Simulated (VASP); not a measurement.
# SiC (P6_3mc) in VASP: notebook, part 2 of 3

VASP 6.6.1. The steps go on from the part before.

## 3. Single point, LDA

The input, INCAR:

```
PREC = Accurate ; ENCUT = 600
EDIFF = 1E-6 ; ISMEAR = 0
SIGMA = 0.01 ; LREAL = F
LASPH = T ; NELM = 120
ALGO = Normal ; ISIF = 2
LWAVE = F ; LCHARG = F
NBANDS = 16 ; GGA_COMPAT = F
```

The input, KPOINTS:

```
Automatic mesh
0
Gamma
  9 9 6
```

The input, POSCAR:

```
SiC
1.0
    3.0258733971      0.0000000000      0.0000000000
   -1.5129366985      2.6204832305      0.0000000000
    0.0000000000      0.0000000000      4.9658050773
Si C
2 2
Direct
    0.3333333333      0.6666666667     -0.0003778913
    0.6666666667      0.3333333333      0.4996221087
    0.3333333333      0.6666666667      0.3753778913
    0.6666666667      0.3333333333      0.8753778913
```

Potentials or basis: VASP PAW LDA potentials, release 64 (Si, C).

Command:

```console
cat potpaw_LDA.64/Si/POTCAR potpaw_LDA.64/C/POTCAR > POTCAR
mpirun -np 1 vasp_std > vasp.out
```

OUTCAR:

```text
PREC = Accurate
   ENCUT = 600
   EDIFF = 1E-6
   ISMEAR = 0
   LREAL = F
   LASPH = T
   NELM = 120
   ISIF = 2

 ion  position               nearest neighbor table
   1  0.333  0.667  1.000-   4 1.85   4 1.85   4 1.85   3 1.87   2 3.04   2 3.04   2 3.04   2 3.04
                             2 3.04   2 3.04
   2  0.667  0.333  0.500-   3 1.85   3 1.85   3 1.85   4 1.87   1 3.04   1 3.04   1 3.04   1 3.04
                             1 3.04   1 3.04
   3  0.333  0.667  0.375-   2 1.85   2 1.85   2 1.85   1 1.87
   4  0.667  0.333  0.875-   1 1.85   1 1.85   1 1.85   2 1.87

  LATTYP: Found a hexagonal cell.
 ALAT       =     3.0258733971
 C/A-ratio  =     1.6411146223

  Lattice vectors:

 A1 = (   3.0258733971,   0.0000000000,   0.0000000000)
 A2 = (  -1.5129366985,   2.6204832305,   0.0000000000)
 A3 = (   0.0000000000,   0.0000000000,   4.9658050773)

Analysis of symmetry for initial positions (statically):
=====================================================================
 Subroutine PRICEL returns:
 Original cell was already a primitive cell.

 Routine SETGRP: Setting up the symmetry group for a
 hexagonal supercell.

 Subroutine GETGRP returns: Found 12 space group operations
 (whereof  6 operations were pure point group operations)
 out of a pool of 24 trial point group operations.

The static configuration has the point symmetry C_3v.
 The point group associated with its full space group is C_6v.

Analysis of symmetry for dynamics (positions and initial velocities):
=====================================================================
 Subroutine PRICEL returns:
 Original cell was already a primitive cell.

 Routine SETGRP: Setting up the symmetry group for a
 hexagonal supercell.

 Subroutine GETGRP returns: Found 12 space group operations
 (whereof  6 operations were pure point group operations)
 out of a pool of 24 trial point group operations.

The dynamic configuration has the point symmetry C_3v.
 The point group associated with its full space group is C_6v.

 Subroutine INISYM returns: Found 12 space group operations
 (whereof  6 operations are pure point group operations),
 and found     1 'primitive' translations

----------------------------------------------------------------------------------------

                                     Primitive cell

  volume of cell :      39.3751

  direct lattice vectors                    reciprocal lattice vectors
     3.025873397  0.000000000  0.000000000     0.330483093  0.190804503  0.000000000
    -1.512936698  2.620483231  0.000000000     0.000000000  0.381609006  0.000000000
     0.000000000  0.000000000  4.965805077     0.000000000  0.000000000  0.201377216

  length of vectors
     3.025873397  3.025873397  4.965805077     0.381609006  0.381609006  0.201377216

  position of ions in fractional coordinates (direct lattice)
     0.333333333  0.666666667  0.999622109
     0.666666667  0.333333333  0.499622109
     0.333333333  0.666666667  0.375377891
     0.666666667  0.333333333  0.875377891

  ion indices of the primitive-cell ions
   primitive index   ion index
                 1           1
[... 27 lines left out ...]

 Found     48 irreducible k-points:

 Following reciprocal coordinates:
            Coordinates               Weight
  0.000000  0.000000  0.000000      1.000000
  0.111111  0.000000  0.000000      6.000000
  0.222222  0.000000  0.000000      6.000000
  0.333333  0.000000  0.000000      6.000000
  0.444444  0.000000  0.000000      6.000000
  0.111111  0.111111  0.000000      6.000000
[... 16 lines left out ...]
  0.333333  0.222222  0.166667     24.000000
  0.333333  0.333333  0.166667      4.000000
 [... further k-points ...]
   k-points           NKPTS =     48   k-points in BZ     NKDIM =     48   number of bands    NBANDS=     16
   number of dos      NEDOS =    301   number of ions     NIONS =      4
   total plane-waves  NPLWV =  23040
   dimension x,y,z NGX =    24 NGY =   24 NGZ =   40
   dimension x,y,z NGXF=    48 NGYF=   48 NGZF=   80
   ions per type =               2   2
   NGX,Y,Z   is equivalent  to a cutoff of  13.19, 13.19, 13.39 a.u.
   NGXF,Y,Z  is equivalent  to a cutoff of  26.37, 26.37, 26.78 a.u.
 SYSTEM =  unknown system
   PREC   = accura    normal or accurate (medium, high low for compatibility)
   ISTART =      0    job   : 0-new  1-cont  2-samecut
   ICHARG =      2    charge: 1-file 2-atom 10-const
   ISPIN  =      1    spin polarized calculation?
   LNONCOLLINEAR =      F non collinear calculations
   LSORBIT =      F    spin-orbit coupling
   LASPH  =      T    aspherical Exc in radial PAW
   ENCUT  =  600.0 eV  44.10 Ry    6.64 a.u.   6.04  6.04  9.92*2*pi/ulx,y,z
   NELM   =    120;   NELMIN=  2; NELMDL= -5     # of ELM steps
   EDIFF  = 0.1E-05   stopping-criterion for ELM
   LREAL  =      F    real-space projection
   EDIFFG = 0.1E-04   stopping-criterion for IOM
   NSW    =      0    number of steps for IOM
   IBRION =     -1    ionic relax: 0-MD 1-quasi-New 2-CG
   NFREE  =      0    steps in history (QN), initial steepest desc. (CG)
   ISIF   =      2    stress and relaxation
   ISYM   =      2    0-nonsym 1-usesym 2-fastsym
   POTIM  = 0.5000    time-step for ionic-motion
   TEBEG  =    0.0;   TEEND  =   0.0 temperature during run
   PSTRESS=    0.0 pullay stress
   NELECT =      16.0000    total number of electrons
   NUPDOWN=      -1.0000    fix difference up-down
   EMIN   =  10.00;   EMAX   =-10.00  energy-range for DOS
   EFERMI =   0.00;   METHOD = LEGACY
   ISMEAR =     0;   SIGMA  =   0.01  broadening in eV -4-tet -1-fermi 0-gaus
   EFERMI_NEDOS =   21; number of points for ismear=-14 and -15
   IALGO  =     38    algorithm
   IMIX   =      4    mixing-type and parameters
     AMIX     =   0.40;   BMIX     =  1.00
     AMIX_MAG =   1.60;   BMIX_MAG =  1.00
  volume/ion in A,a.u.               =       9.84        66.43
  Fermi-wavevector in a.u.,A,eV,Ry     =   1.212572  2.291429 20.005068  1.470331
  Thomas-Fermi vector in A             =   2.348052
   LORBIT       =      0    0 simple, 1 ext, 2 COOP (PROOUT), +10 PAW based schemes
   GGA     = CA    functional components
   LHFCALC =     F    Hartree Fock is set to
   AEXX    =    0.0000 exact exchange contribution
   IVDW    =     0    specifies the selected vdW correction
   LEPSILON=     F    determine dielectric tensor
   LRPA    =     F    only Hartree local field effects (RPA)
 non-spin polarized calculation
 Gauss-broadening in eV      SIGMA  =   0.01
  energy-cutoff  :      600.00
  volume of cell :       39.38
 maximum number of plane-waves:      1338
   NGX = 13   NGY = 13   NGZ = 19

 number of electron      15.9999999 magnetization

 Free energy of the ion-electron system (eV)
  ---------------------------------------------------
  ext. energy  EPLUGINS =         0.00000000
  ---------------------------------------------------
  free energy    TOTEN  =       -33.24932581 eV

  energy without entropy =      -33.24932581  energy(sigma->0) =      -33.24932581

 E-fermi :   8.8508     XC(G=0): -11.7618

 val. band max:        8.7896402560   @ k =   0.0000   0.0000   0.0000
 cond. band min:      10.8493926100   @ k =   0.3333   0.3333   0.0000
 fundamental gap:      2.0597523540
 Fermi energy:         8.8507746602

 k-point     1 :       0.0000    0.0000    0.0000
  band No.  band energies     occupation
      1      -7.0880      2.00000
      2      -3.2821      2.00000
      3      -0.2172      2.00000
      4       7.4508      2.00000
      5       7.4508      2.00000
      6       8.6714      2.00000
[... 433 lines left out ...]
      3       1.8521      2.00000
      4       1.9584      2.00000
      5       1.9584      2.00000
      6       4.4254      2.00000
[... 8 lines left out ...]
     15      21.1623      0.00000
     16      21.4885      0.00000

 [... further k-points ...]

------------------------ aborting loop because EDIFF is reached ----------------------------------------

  FORCE on cell =-STRESS in cart. coord.  units (eV):
  Direction    XX          YY          ZZ          XY          YZ          ZX
  --------------------------------------------------------------------------------------
  -------------------------------------------------------------------------------------
  Total        1.8769103      1.8769103      1.8488469      0.0000000     -0.0000000      0.0000000
  in kB       76.3716719     76.3716719     75.2297667      0.0000000     -0.0000000      0.0000000
  external PRESSURE =      75.9910368 kB  Pullay stress =       0.0000000 kB

 VOLUME and BASIS-vectors are now :
 -----------------------------------------------------------------------------
  energy-cutoff  :      600.00
  volume of cell :       39.38
      direct lattice vectors                 reciprocal lattice vectors
     3.025873397  0.000000000  0.000000000     0.330483093  0.190804503  0.000000000
    -1.512936698  2.620483231  0.000000000     0.000000000  0.381609006  0.000000000
     0.000000000  0.000000000  4.965805077     0.000000000  0.000000000  0.201377216

 POSITION                                       TOTAL-FORCE (eV/Angst)
 -----------------------------------------------------------------------------------
     -0.00000      1.74699      4.96393         0.000000      0.000000      0.000044
      1.51294      0.87349      2.48103        -0.000000     -0.000000      0.000044
     -0.00000      1.74699      1.86405        -0.000000      0.000000     -0.000044
      1.51294      0.87349      4.34696         0.000000      0.000000     -0.000044
 -----------------------------------------------------------------------------------
    total drift:                                0.000000      0.000000     -0.000118

  FREE ENERGIE OF THE ION-ELECTRON SYSTEM (eV)
  ---------------------------------------------------
  free  energy   TOTEN  =       -33.2493258116 eV

  energy  without entropy=      -33.2493258116  energy(sigma->0) =      -33.24932581
```

stdout:

```text
POSCAR found type information on POSCAR SiC
 POSCAR found :  2 types and       4 ions
 scaLAPACK will be used
 LDA part: xc-table for (Slater(with rela. corr.)+CA(PZ))
 , standard interpolation
 POSCAR, INCAR and KPOINTS ok, starting setup
 FFT: planning ... GRIDC
 FFT: planning ... GRID_SOFT
 FFT: planning ... GRID
 WAVECAR not read
 entering main loop
```

Wall time 22 s (1 thread of Intel Xeon (Emerald Rapids), shared host); peak memory 0.15 GiB.

What came out:

| Item | Value |
| --- | --- |
| Free energy | -33.2493 eV |
| Pressure | 7.6 GPa |
| Band gap on the k mesh | 2.06 eV (least direct gap 4.01 eV) |

Caveat: the cell stands under pressure.

## 4. Single point, LDA

The input, INCAR:

```
SYSTEM = SiC
PREC     = Accurate       ! precision mode
ENCUT    = 600            ! plane-wave cutoff, eV
EDIFF    = 1E-6           ! SCF threshold, eV
ISMEAR   = 0              ! smearing method
SIGMA    = 0.01           ! smearing width, eV
LREAL    = .FALSE.        ! projectors in reciprocal space
LASPH    = .TRUE.         ! aspherical terms in the spheres
NELM     = 120            ! most SCF steps
ALGO     = Normal         ! electronic algorithm
ISIF     = 2              ! what is computed and relaxed
LWAVE    = .FALSE.        ! write WAVECAR
LCHARG   = .FALSE.        ! write CHGCAR
NBANDS   = 16             ! bands
GGA_COMPAT= .FALSE.
```

The input, KPOINTS:

```
Automatic mesh
0
G
  9 9 6
  0 0 0
```

POSCAR is that of step 3.

Potentials or basis: VASP PAW LDA potentials, release 64 (Si, C).

Command:

```console
cat potpaw_LDA.64/Si/POTCAR potpaw_LDA.64/C/POTCAR > POTCAR
mpirun -np 1 vasp_std > vasp.out
```

OUTCAR:

```text
SYSTEM = SiC
   PREC = Accurate
   ENCUT = 600
   EDIFF = 1E-6
   ISMEAR = 0
   LREAL = .FALSE.
   LASPH = .TRUE.
   NELM = 120
   ISIF = 2

 ion  position               nearest neighbor table
   1  0.333  0.667  1.000-   4 1.85   4 1.85   4 1.85   3 1.87   2 3.04   2 3.04   2 3.04   2 3.04
                             2 3.04   2 3.04
   2  0.667  0.333  0.500-   3 1.85   3 1.85   3 1.85   4 1.87   1 3.04   1 3.04   1 3.04   1 3.04
                             1 3.04   1 3.04
   3  0.333  0.667  0.375-   2 1.85   2 1.85   2 1.85   1 1.87
   4  0.667  0.333  0.875-   1 1.85   1 1.85   1 1.85   2 1.87

  LATTYP: Found a hexagonal cell.
 ALAT       =     3.0258733971
 C/A-ratio  =     1.6411146223

  Lattice vectors:

 A1 = (   3.0258733971,   0.0000000000,   0.0000000000)
 A2 = (  -1.5129366985,   2.6204832305,   0.0000000000)
 A3 = (   0.0000000000,   0.0000000000,   4.9658050773)

Analysis of symmetry for initial positions (statically):
=====================================================================
 Subroutine PRICEL returns:
 Original cell was already a primitive cell.

 Routine SETGRP: Setting up the symmetry group for a
 hexagonal supercell.

[... 176 lines left out ...]
 fundamental gap:      2.0597523540
 Fermi energy:         8.8507746602

 k-point     1 :       0.0000    0.0000    0.0000
  band No.  band energies     occupation
      1      -7.0880      2.00000
      2      -3.2821      2.00000
      3      -0.2172      2.00000
      4       7.4508      2.00000
      5       7.4508      2.00000
      6       8.6714      2.00000
[... 433 lines left out ...]
      3       1.8521      2.00000
      4       1.9584      2.00000
      5       1.9584      2.00000
      6       4.4254      2.00000
[... 8 lines left out ...]
     15      21.1623      0.00000
     16      21.4885      0.00000

 [... further k-points ...]

------------------------ aborting loop because EDIFF is reached ----------------------------------------

  FORCE on cell =-STRESS in cart. coord.  units (eV):
  Direction    XX          YY          ZZ          XY          YZ          ZX
  --------------------------------------------------------------------------------------
  -------------------------------------------------------------------------------------
  Total        1.8769103      1.8769103      1.8488469      0.0000000     -0.0000000      0.0000000
  in kB       76.3716719     76.3716719     75.2297667      0.0000000     -0.0000000      0.0000000
  external PRESSURE =      75.9910368 kB  Pullay stress =       0.0000000 kB

 VOLUME and BASIS-vectors are now :
 -----------------------------------------------------------------------------
  energy-cutoff  :      600.00
  volume of cell :       39.38
      direct lattice vectors                 reciprocal lattice vectors
     3.025873397  0.000000000  0.000000000     0.330483093  0.190804503  0.000000000
    -1.512936698  2.620483231  0.000000000     0.000000000  0.381609006  0.000000000
     0.000000000  0.000000000  4.965805077     0.000000000  0.000000000  0.201377216

 POSITION                                       TOTAL-FORCE (eV/Angst)
 -----------------------------------------------------------------------------------
     -0.00000      1.74699      4.96393         0.000000      0.000000      0.000044
      1.51294      0.87349      2.48103        -0.000000     -0.000000      0.000044
     -0.00000      1.74699      1.86405        -0.000000      0.000000     -0.000044
      1.51294      0.87349      4.34696         0.000000      0.000000     -0.000044
 -----------------------------------------------------------------------------------
    total drift:                                0.000000      0.000000     -0.000118

  FREE ENERGIE OF THE ION-ELECTRON SYSTEM (eV)
  ---------------------------------------------------
  free  energy   TOTEN  =       -33.2493258116 eV

  energy  without entropy=      -33.2493258116  energy(sigma->0) =      -33.24932581
```

OSZICAR:

```text
N       E                     dE             d eps       ncg     rms          rms(c)
DAV:   1     0.247085562813E+02    0.24709E+02   -0.78899E+03  1536   0.101E+03
DAV:   2    -0.350302227805E+02   -0.59739E+02   -0.54838E+02  2224   0.168E+02
DAV:   3    -0.376285562463E+02   -0.25983E+01   -0.25897E+01  2000   0.317E+01
DAV:   4    -0.376478273099E+02   -0.19271E-01   -0.19268E-01  1912   0.344E+00
DAV:   5    -0.376480190160E+02   -0.19171E-03   -0.19170E-03  1944   0.320E-01    0.136E+01
DAV:   6    -0.334273794751E+02    0.42206E+01   -0.73760E+00  1968   0.168E+01    0.633E+00
DAV:   7    -0.332956513349E+02    0.13173E+00   -0.13180E+00  2160   0.675E+00    0.254E+00
DAV:   8    -0.332552490327E+02    0.40402E-01   -0.68764E-02  1768   0.158E+00    0.740E-01
DAV:   9    -0.332492627501E+02    0.59863E-02   -0.86603E-03  1912   0.641E-01    0.110E-01
DAV:  10    -0.332493206426E+02   -0.57892E-04   -0.57265E-04  1808   0.151E-01    0.598E-02
DAV:  11    -0.332493264683E+02   -0.58257E-05   -0.16293E-05  2096   0.304E-02    0.189E-02
DAV:  12    -0.332493258116E+02    0.65666E-06   -0.50085E-06  1944   0.137E-02
   1 F= -.33249326E+02 E0= -.33249326E+02  d E =-.136242E-20
```

It took 19 s on 1 thread of Intel Xeon (Emerald Rapids), shared host; peak memory 0.15 GiB.

What came out:

- Free energy: -33.2493 eV
- Pressure: 7.6 GPa
- Band gap on the k mesh: 2.06 eV (least direct gap 4.01 eV)

Caveat: the cell stands under pressure. A k mesh can miss the band edges.

(Continued in part 3 of 3.)
